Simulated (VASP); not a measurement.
H2Os:

```
CELL_PARAMETERS angstrom
2.56992 0.00000 0.00000
0.00000 2.56992 0.00000
0.00000 0.00000 4.59362
ATOMIC_POSITIONS crystal
H 0.50000 0.50000 0.20372
H 0.50000 0.50000 0.79628
Os 0.00000 0.00000 0.00000
```

The cell was generated, and may not be a known phase.

```yaml
Program: VASP 6.6.1
Task: relaxation of cell and atoms
Functional: PBE
Potentials_or_basis: VASP PAW PBE potentials, release 64 (H, Os_sv_GW)
Cutoff: 560 eV
k_mesh: 18 × 18 × 10
Occupations: gaussian, width 0.1 eV
Spin: no spin polarisation
```

At the start: pressure 0.2 GPa; volume 10.11 Å³/atom.

Where does the relaxation end?

Over 17 steps the energy falls by 4.1 meV/atom and the volume is 9.22 Å³/atom (-8.8 %); space group P4/mmm (No. 123, to 0.1 Å) before and after.

Step by step:
| step | energy change (eV) | largest force (eV/Å) | pressure (GPa) | volume (Å³) |
| --- | --- | --- | --- | --- |
| 1 | 0.0000 | 0.0867 | 0.22 | 30.34 |
| 2 | -0.0028 | 0.0727 | -0.97 | 30.40 |
| 3 | -0.0031 | 0.0658 | -1.53 | 30.43 |
| 4 | -0.0049 | 0.0217 | -0.98 | 30.25 |
| 5 | -0.0059 | 0.0469 | -0.10 | 29.98 |
| 6 | -0.0061 | 0.0463 | -0.11 | 29.94 |
| 7 | -0.0066 | 0.0446 | -0.16 | 29.84 |
| 8 | -0.0077 | 0.0409 | -0.26 | 29.64 |
| 9 | -0.0094 | 0.0333 | -0.44 | 29.23 |
| 10 | -0.0114 | 0.0153 | -0.74 | 28.41 |
| 11 | -0.0098 | 0.0375 | -1.00 | 26.76 |
| 12 | -0.0117 | 0.0121 | -0.78 | 27.89 |
| 13 | -0.0121 | 0.0173 | -0.28 | 27.76 |
| 14 | -0.0121 | 0.0209 | 0.07 | 27.66 |
| 15 | -0.0121 | 0.0211 | 0.08 | 27.66 |
| 16 | -0.0122 | 0.0182 | 0.07 | 27.66 |
| 17 | -0.0122 | 0.0095 | 0.02 | 27.66 |

Final structure:
```
H Os
1.0
     2.58625    0.00000    0.00000
     0.00000    2.58625    0.00000
     0.00000    0.00000    4.13508
H Os
2 1
Direct
  0.50000 0.50000 0.21640
  0.50000 0.50000 0.78360
  0.00000 0.00000 0.00000
```

Timing: the PBE cell relaxation behind this (3 atoms in its input) took 9 min of wall time on one MPI rank of Intel Xeon 6975P-C (Granite Rapids). Command: `mpirun -np 1 vasp_std > vasp.out`. The host was shared with other jobs.
